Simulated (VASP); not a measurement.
# MnS (Fm-3m) in VASP: a series of runs

MnS is run at these levels: PBE; tasks: single point.

Everything below comes from runs of VASP 6.6.1. Logs are shortened: lines on timing, memory, paths and dates and some standing lists are left out, and cuts for length are marked.

## Step 1: The cell of the first run

The structure is cubic, space group Fm-3m (No. 225). The conventional cell has a = 4.692 Å, b = 4.692 Å, c = 4.692 Å, α = 90.00°, β = 90.00°, γ = 90.00°. Mn (site symmetry m-3m) has 6 S at 2.35 Å within 3.1 Å. Within 3.1 Å of S (site symmetry m-3m) lie 6 Mn at 2.35 Å.

## Step 2: Single point, PBE (12.91 Å³/atom)

Input file INCAR:

```
PREC = Accurate
ENCUT = 500
EDIFF = 1E-6
ISMEAR = 0
SIGMA = 0.05
LREAL = False
LASPH = True
NELM = 120
ALGO = Normal
ISIF = 2
LWAVE = False
LCHARG = False
GGA = PE
NBANDS = 16
GGA_COMPAT = False
```

Input file KPOINTS:

```
Automatic mesh
0
Gamma
  12 12 12
```

Input file POSCAR:

```
MnS
1.0
    0.0000000000      2.3459927728      2.3459927728
    2.3459927728      0.0000000000      2.3459927728
    2.3459927728      2.3459927728      0.0000000000
Mn S
1 1
Direct
    0.0000000000      0.0000000000      0.0000000000
    0.5000000000      0.5000000000      0.5000000000
```

Potentials or basis: VASP PAW PBE potentials, release 64 (Mn_pv, S).

The run is started by

```
$ cat potpaw_PBE.64/Mn_pv/POTCAR potpaw_PBE.64/S/POTCAR > POTCAR
$ mpirun -np 1 vasp_std > vasp.out
```

OUTCAR:

```text
PREC = Accurate
   ENCUT = 500
   EDIFF = 1E-6
   ISMEAR = 0
   LREAL = False
   LASPH = True
   NELM = 120
   ISIF = 2
   GGA = PE

 ion  position               nearest neighbor table
   1  0.000  0.000  0.000-   2 2.35   2 2.35   2 2.35   2 2.35   2 2.35   2 2.35
   2  0.500  0.500  0.500-   1 2.35   1 2.35   1 2.35   1 2.35   1 2.35   1 2.35

  LATTYP: Found a face centered cubic cell.
 ALAT       =     4.6919855456

  Lattice vectors:

 A1 = (   0.0000000000,   2.3459927728,   2.3459927728)
 A2 = (   2.3459927728,   0.0000000000,   2.3459927728)
 A3 = (   2.3459927728,   2.3459927728,   0.0000000000)

Analysis of symmetry for initial positions (statically):
=====================================================================
 Subroutine PRICEL returns:
 Original cell was already a primitive cell.

 Routine SETGRP: Setting up the symmetry group for a
 face centered cubic supercell.

 Subroutine GETGRP returns: Found 48 space group operations
 (whereof 48 operations were pure point group operations)
 out of a pool of 48 trial point group operations.

The static configuration has the point symmetry O_h .

Analysis of symmetry for dynamics (positions and initial velocities):
=====================================================================
 Subroutine PRICEL returns:
 Original cell was already a primitive cell.

 Routine SETGRP: Setting up the symmetry group for a
 face centered cubic supercell.

 Subroutine GETGRP returns: Found 48 space group operations
 (whereof 48 operations were pure point group operations)
 out of a pool of 48 trial point group operations.

The dynamic configuration has the point symmetry O_h .

 Subroutine INISYM returns: Found 48 space group operations
 (whereof 48 operations are pure point group operations),
 and found     1 'primitive' translations

----------------------------------------------------------------------------------------

                                     Primitive cell

  volume of cell :      25.8232

  direct lattice vectors                    reciprocal lattice vectors
     0.000000000  2.345992773  2.345992773    -0.213129386  0.213129386  0.213129386
     2.345992773  0.000000000  2.345992773     0.213129386 -0.213129386  0.213129386
     2.345992773  2.345992773  0.000000000     0.213129386  0.213129386 -0.213129386

  length of vectors
     3.317734797  3.317734797  3.317734797     0.369150926  0.369150926  0.369150926

  position of ions in fractional coordinates (direct lattice)
     0.000000000  0.000000000  0.000000000
     0.500000000  0.500000000  0.500000000

  ion indices of the primitive-cell ions
   primitive index   ion index
                 1           1
                 2           2

----------------------------------------------------------------------------------------

 KPOINTS: Automatic mesh

Automatic generation of k-mesh.
 Grid dimensions read from file:
 generate k-points for:   12   12   12

 Generating k-lattice:

  Cartesian coordinates                     Fractional coordinates (reciprocal lattice)
    -0.017760782  0.017760782  0.017760782     0.083333333  0.000000000  0.000000000
     0.017760782 -0.017760782  0.017760782     0.000000000  0.083333333  0.000000000
     0.017760782  0.017760782 -0.017760782     0.000000000  0.000000000  0.083333333

  Length of vectors
     0.030762577  0.030762577  0.030762577

  Shift w.r.t. Gamma in fractional coordinates (k-lattice)
     0.000000000  0.000000000  0.000000000

 Subroutine IBZKPT returns following result:
 ===========================================

 Found     72 irreducible k-points:

 Following reciprocal coordinates:
            Coordinates               Weight
  0.000000  0.000000  0.000000      1.000000
  0.083333  0.000000  0.000000      8.000000
  0.166667  0.000000  0.000000      8.000000
  0.250000  0.000000  0.000000      8.000000
  0.333333  0.000000  0.000000      8.000000
  0.416667  0.000000  0.000000      8.000000
[... 16 lines left out ...]
  0.500000  0.166667  0.000000     24.000000
 -0.416667  0.166667  0.000000     24.000000
 [... further k-points ...]
   k-points           NKPTS =     72   k-points in BZ     NKDIM =     72   number of bands    NBANDS=     16
   number of dos      NEDOS =    301   number of ions     NIONS =      2
   total plane-waves  NPLWV =  13824
   dimension x,y,z NGX =    24 NGY =   24 NGZ =   24
   dimension x,y,z NGXF=    48 NGYF=   48 NGZF=   48
   ions per type =               1   1
   NGX,Y,Z   is equivalent  to a cutoff of  12.03, 12.03, 12.03 a.u.
   NGXF,Y,Z  is equivalent  to a cutoff of  24.05, 24.05, 24.05 a.u.
 SYSTEM =  unknown system
   PREC   = accura    normal or accurate (medium, high low for compatibility)
   ISTART =      0    job   : 0-new  1-cont  2-samecut
   ICHARG =      2    charge: 1-file 2-atom 10-const
   ISPIN  =      1    spin polarized calculation?
   LNONCOLLINEAR =      F non collinear calculations
   LSORBIT =      F    spin-orbit coupling
   LASPH  =      T    aspherical Exc in radial PAW
   ENCUT  =  500.0 eV  36.75 Ry    6.06 a.u.   6.05  6.05  6.05*2*pi/ulx,y,z
   NELM   =    120;   NELMIN=  2; NELMDL= -5     # of ELM steps
   EDIFF  = 0.1E-05   stopping-criterion for ELM
   LREAL  =      F    real-space projection
   EDIFFG = 0.1E-04   stopping-criterion for IOM
   NSW    =      0    number of steps for IOM
   IBRION =     -1    ionic relax: 0-MD 1-quasi-New 2-CG
   NFREE  =      0    steps in history (QN), initial steepest desc. (CG)
   ISIF   =      2    stress and relaxation
   ISYM   =      2    0-nonsym 1-usesym 2-fastsym
   POTIM  = 0.5000    time-step for ionic-motion
   TEBEG  =    0.0;   TEEND  =   0.0 temperature during run
   PSTRESS=    0.0 pullay stress
   NELECT =      19.0000    total number of electrons
   NUPDOWN=      -1.0000    fix difference up-down
   EMIN   =  10.00;   EMAX   =-10.00  energy-range for DOS
   EFERMI =   0.00;   METHOD = LEGACY
   ISMEAR =     0;   SIGMA  =   0.05  broadening in eV -4-tet -1-fermi 0-gaus
   EFERMI_NEDOS =   21; number of points for ismear=-14 and -15
   IALGO  =     38    algorithm
   IMIX   =      4    mixing-type and parameters
     AMIX     =   0.40;   BMIX     =  1.00
     AMIX_MAG =   1.60;   BMIX_MAG =  1.00
  volume/ion in A,a.u.               =      12.91        87.13
  Fermi-wavevector in a.u.,A,eV,Ry     =   1.477937  2.792897 29.719190  2.184299
  Thomas-Fermi vector in A             =   2.592280
   LORBIT       =      0    0 simple, 1 ext, 2 COOP (PROOUT), +10 PAW based schemes
   GGA     = PE    functional components
   LHFCALC =     F    Hartree Fock is set to
   AEXX    =    0.0000 exact exchange contribution
   IVDW    =     0    specifies the selected vdW correction
   LEPSILON=     F    determine dielectric tensor
   LRPA    =     F    only Hartree local field effects (RPA)
 non-spin polarized calculation
 Gauss-broadening in eV      SIGMA  =   0.05
  energy-cutoff  :      500.00
  volume of cell :       25.82
 maximum number of plane-waves:       666
   NGX = 13   NGY = 13   NGZ = 13

 number of electron      18.9999990 magnetization

 Free energy of the ion-electron system (eV)
  ---------------------------------------------------
  ext. energy  EPLUGINS =         0.00000000
  ---------------------------------------------------
  free energy    TOTEN  =       -12.82295982 eV

  energy without entropy =      -12.80997147  energy(sigma->0) =      -12.81646564

 E-fermi :  10.0110     XC(G=0): -12.3440

 val. band max:       10.0106474871   @ k =  -0.3333   0.4167   0.1667
 cond. band min:      10.0113640579   @ k =  -0.3333   0.5000   0.1667
 fundamental gap:      0.0007165708
 Fermi energy:        10.0109909432

 k-point     1 :       0.0000    0.0000    0.0000
  band No.  band energies     occupation
      1     -37.9383      2.00000
      2     -37.9383      2.00000
      3     -37.9383      2.00000
      4      -6.4887      2.00000
      5       8.2477      2.00000
      6       8.2477      2.00000
[... 8 lines left out ...]
     15      20.4593      0.00000
     16      20.4593      0.00000

 k-point     2 :       0.0833    0.0000    0.0000
  band No.  band energies     occupation
      1     -37.9412      2.00000
      2     -37.9386      2.00000
      3     -37.9386      2.00000
      4      -6.3819      2.00000
      5       7.2288      2.00000
      6       7.4002      2.00000
[... 8 lines left out ...]
     15      20.4194      0.00000
     16      20.4194      0.00000

 k-point     3 :       0.1667    0.0000    0.0000
  band No.  band energies     occupation
      1     -37.9493      2.00000
      2     -37.9397      2.00000
      3     -37.9397      2.00000
      4      -6.0711      2.00000
      5       5.8183      2.00000
      6       6.5778      2.00000
[... 8 lines left out ...]
     15      20.0659      0.00000
     16      20.0659      0.00000

 k-point     4 :       0.2500    0.0000    0.0000
  band No.  band energies     occupation
      1     -37.9601      2.00000
      2     -37.9411      2.00000
      3     -37.9411      2.00000
      4      -5.5891      2.00000
      5       4.3171      2.00000
      6       5.9088      2.00000
[... 8 lines left out ...]
     15      19.0813      0.00000
     16      19.9286      0.00000
[... 324 lines left out ...]
 k-point    22 :       0.4167    0.1667    0.0000
  band No.  band energies     occupation
      1     -37.9723      2.00000
      2     -37.9478      2.00000
      3     -37.9466      2.00000
      4      -4.6359      2.00000
      5       2.7441      2.00000
      6       4.8672      2.00000
[... 8 lines left out ...]
     15      19.2446      0.00000
     16      19.9248      0.00000

 k-point    23 :       0.5000    0.1667    0.0000
  band No.  band energies     occupation
      1     -37.9771      2.00000
      2     -37.9501      2.00000
      3     -37.9465      2.00000
      4      -4.2451      2.00000
      5       2.1088      2.00000
      6       4.5813      2.00000
[... 8 lines left out ...]
     15      18.5959      0.00000
     16      20.6939      0.00000

 k-point    24 :      -0.4167    0.1667    0.0000
  band No.  band energies     occupation
      1     -37.9776      2.00000
      2     -37.9515      2.00000
      3     -37.9456      2.00000
      4      -4.1715      2.00000
      5       1.9933      2.00000
      6       4.5369      2.00000
[... 8 lines left out ...]
     15      18.0667      0.00000
     16      21.1891      0.00000

 [... further k-points ...]

------------------------ aborting loop because EDIFF is reached ----------------------------------------

  FORCE on cell =-STRESS in cart. coord.  units (eV):
  Direction    XX          YY          ZZ          XY          YZ          ZX
  --------------------------------------------------------------------------------------
  -------------------------------------------------------------------------------------
  Total        0.0278738      0.0278738      0.0278738      0.0000000      0.0000000      0.0000000
  in kB        1.7294070      1.7294070      1.7294070      0.0000000      0.0000000      0.0000000
  external PRESSURE =       1.7294070 kB  Pullay stress =       0.0000000 kB

 VOLUME and BASIS-vectors are now :
 -----------------------------------------------------------------------------
  energy-cutoff  :      500.00
  volume of cell :       25.82
      direct lattice vectors                 reciprocal lattice vectors
     0.000000000  2.345992773  2.345992773    -0.213129386  0.213129386  0.213129386
     2.345992773  0.000000000  2.345992773     0.213129386 -0.213129386  0.213129386
     2.345992773  2.345992773  0.000000000     0.213129386  0.213129386 -0.213129386

 POSITION                                       TOTAL-FORCE (eV/Angst)
 -----------------------------------------------------------------------------------
      0.00000      0.00000      0.00000         0.000000      0.000000      0.000000
      2.34599      2.34599      2.34599         0.000000     -0.000000     -0.000000
 -----------------------------------------------------------------------------------
    total drift:                                0.000000     -0.000000     -0.000000

  FREE ENERGIE OF THE ION-ELECTRON SYSTEM (eV)
  ---------------------------------------------------
  free  energy   TOTEN  =       -12.8229598176 eV

  energy  without entropy=      -12.8099714680  energy(sigma->0) =      -12.81646564
```

Wall time 25 s (1 thread of AMD EPYC 7R43 (Zen 3), shared host); peak memory 0.12 GiB.

What came out:

```yaml
Free_energy: -12.8230 eV
Pressure: 0.2 GPa
Band_gap_on_the_k_mesh: zero (an odd number of electrons rules out a gap without spin polarisation)
```

Levels at points of the mesh, in eV from the Fermi level:
```csv
k point,band 7,band 8,band 9,band 10,band 11,band 12
"(0.00, 0.00, 0.00)",-1.76,-1.68,-1.68,-1.68,-1.51,-1.51
"(0.50, 0.00, 0.00)",-5.00,-0.33,-0.33,0.15,3.35,3.35
"(0.50, 0.50, 0.00)",-3.96,-3.09,-0.92,0.00,0.00,0.67
```

Caveat: the run has no spin polarisation; semilocal functionals often make such compounds metallic where correlation or magnetic order opens a gap, which also shifts bond lengths. Spin polarisation is off, so any magnetic state and its effect on volume and gap are missing.

## Step 3: Single point, PBE (14.31 Å³/atom)

This run uses another cell than the first one, of 14.31 Å³/atom.

Input file INCAR:

```
SYSTEM = MnS
ALGO = Normal
EDIFF = 1E-6
ENCUT = 500
GGA = PE
GGA_COMPAT = .FALSE.
ISIF = 2
ISMEAR = 0
LASPH = .TRUE.
LCHARG = .FALSE.
LREAL = .FALSE.
LWAVE = .FALSE.
NBANDS = 16
NELM = 120
PREC = Accurate
SIGMA = 0.05
```

Input file KPOINTS:

```
k-points
0
G
  12 12 12
  0 0 0
```

Input file POSCAR:

```
MnS
1.0
    0.0000000000      2.4278361185      2.4278361185
    2.4278361185      0.0000000000      2.4278361185
    2.4278361185      2.4278361185      0.0000000000
Mn S
1 1
Direct
    0.0000000000      0.0000000000      0.0000000000
    0.5000000000      0.5000000000      0.5000000000
```

Potentials or basis: VASP PAW PBE potentials, release 64 (Mn_pv, S).

The run is started by

```
$ cat potpaw_PBE.64/Mn_pv/POTCAR potpaw_PBE.64/S/POTCAR > POTCAR
$ mpirun -np 1 vasp_std > vasp.out
```

OUTCAR:

```text
SYSTEM = MnS
   EDIFF = 1E-6
   ENCUT = 500
   GGA = PE
   ISIF = 2
   ISMEAR = 0
   LASPH = .TRUE.
   LREAL = .FALSE.
   NELM = 120
   PREC = Accurate

 ion  position               nearest neighbor table
   1  0.000  0.000  0.000-   2 2.43   2 2.43   2 2.43   2 2.43   2 2.43   2 2.43
   2  0.500  0.500  0.500-   1 2.43   1 2.43   1 2.43   1 2.43   1 2.43   1 2.43

  LATTYP: Found a face centered cubic cell.
 ALAT       =     4.8556722370

  Lattice vectors:

[... 645 lines left out ...]

  FORCE on cell =-STRESS in cart. coord.  units (eV):
  Direction    XX          YY          ZZ          XY          YZ          ZX
  --------------------------------------------------------------------------------------
  -------------------------------------------------------------------------------------
  Total       -2.2214877     -2.2214877     -2.2214877      0.0000000      0.0000000     -0.0000000
  in kB     -124.3559029   -124.3559029   -124.3559029      0.0000000      0.0000000     -0.0000000
  external PRESSURE =    -124.3559029 kB  Pullay stress =       0.0000000 kB

 VOLUME and BASIS-vectors are now :
 -----------------------------------------------------------------------------
  energy-cutoff  :      500.00
  volume of cell :       28.62
      direct lattice vectors                 reciprocal lattice vectors
     0.000000000  2.427836119  2.427836119    -0.205944708  0.205944708  0.205944708
     2.427836119  0.000000000  2.427836119     0.205944708 -0.205944708  0.205944708
     2.427836119  2.427836119  0.000000000     0.205944708  0.205944708 -0.205944708

 POSITION                                       TOTAL-FORCE (eV/Angst)
 -----------------------------------------------------------------------------------
      0.00000      0.00000      0.00000        -0.000000     -0.000000      0.000000
      2.42784      2.42784      2.42784         0.000000      0.000000     -0.000000
 -----------------------------------------------------------------------------------
    total drift:                               -0.000000      0.000000      0.000000

  FREE ENERGIE OF THE ION-ELECTRON SYSTEM (eV)
  ---------------------------------------------------
  free  energy   TOTEN  =       -12.7047952243 eV

  energy  without entropy=      -12.6903297186  energy(sigma->0) =      -12.69756247
```

stdout:

```text
POSCAR found type information on POSCAR MnS
 POSCAR found :  2 types and       2 ions
 scaLAPACK will be used
 LDA part: xc-table for (Slater+PW92), standard interpolation
 POSCAR, INCAR and KPOINTS ok, starting setup
 FFT: planning ... GRIDC
 FFT: planning ... GRID_SOFT
 FFT: planning ... GRID
 WAVECAR not read
 entering main loop
```

It took 40 s on 1 thread of AMD EPYC 7R43 (Zen 3), shared host; peak memory 0.13 GiB.

Results:

* Free energy: -12.7048 eV
* Pressure: -12.4 GPa
* Band gap on the k mesh: zero (an odd number of electrons rules out a gap without spin polarisation)

Levels at points of the mesh, in eV from the Fermi level:
| k point | band 6 | band 7 | band 8 | band 9 | band 10 | band 11 | band 12 | band 13 |
| --- | --- | --- | --- | --- | --- | --- | --- | --- |
| (0.00, 0.00, 0.00) | -1.77 | -1.77 | -1.36 | -1.36 | -1.36 | -1.24 | -1.24 | 4.36 |
| (0.50, 0.00, 0.00) | -4.51 | -4.51 | -0.26 | -0.26 | 0.12 | 2.85 | 2.85 | 3.65 |
| (0.50, 0.50, 0.00) | -3.70 | -3.70 | -2.54 | -0.75 | 0.01 | 0.01 | 0.55 | 2.63 |

Caveat: the cell stands under tension; the run has no spin polarisation; semilocal functionals often make such compounds metallic where correlation or magnetic order opens a gap, which also shifts bond lengths. Spin polarisation is off, so any magnetic state and its effect on volume and gap are missing.
